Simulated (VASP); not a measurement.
TiAl3: single point with PBE

TiAl3:

```
Ti Al
1.0
    -1.92267    1.84577    4.31140
     1.92267   -1.84577    4.31140
     1.92267    1.84577   -4.31140
Ti Al
1 3
Cartesian
  0.0000 0.0000 0.0000
  0.0000 0.0000 4.3114
  0.0000 1.8458 2.1557
  1.9227 0.0000 2.1557
```

This cell differs from its parent crystal: strain -0.0400 x Voigt [0, 1, 0, 0, 0, 0].

| Quantity | Value |
| --- | --- |
| Program | VASP 6.6.1 |
| Task | single point |
| Functional | PBE |
| Potentials or basis | VASP PAW PBE potentials, release 64 (Ti_sv, Al) |
| Cutoff | 520 eV |
| k mesh | 18 × 18 × 18 |
| Occupations | gaussian, width 0.15 eV |
| Spin | no spin polarisation |

The pressure is 4.8 GPa and the largest force is 0.021 eV/Å. The band gap on the k mesh is zero (an odd number of electrons rules out a gap without spin polarisation).

Forces in eV/Å, atoms in the order of the input:
```
Ti   0.000  0.000  0.000
Al   0.000  0.000  0.000
Al   0.000  0.000 -0.021
Al   0.000  0.000  0.021
```

Stress tensor (GPa, compression positive):
```
4.01 0.00 0.00
0.00 8.29 0.00
0.00 0.00 2.03
```

Levels at points of the mesh, in eV from the Fermi level:
```tsv
k point	band 9	band 10	band 11	band 12	band 13	band 14
(0.00, 0.00, 0.00)	-1.43	-0.92	0.89	1.57	2.01	2.24
(0.50, 0.00, 0.00)	-1.21	-0.37	0.48	1.96	2.12	2.73
(0.00, 0.50, 0.00)	-0.83	-0.32	0.65	1.74	2.50	2.81
(0.50, 0.50, 0.00)	-2.69	-2.28	-1.07	1.77	2.18	2.60
(0.50, 0.50, 0.50)	-0.44	-0.26	0.64	0.83	1.00	3.05
```

Run time: 55 min on 1 thread of Intel Xeon 8259CL, with other jobs on the host, peak memory 0.97 GiB.

Caveat: the cell differs from its parent crystal (strain -0.0400 x Voigt [0, 1, 0, 0, 0, 0]); the stress differs along the axes, from 2 to 8 GPa.
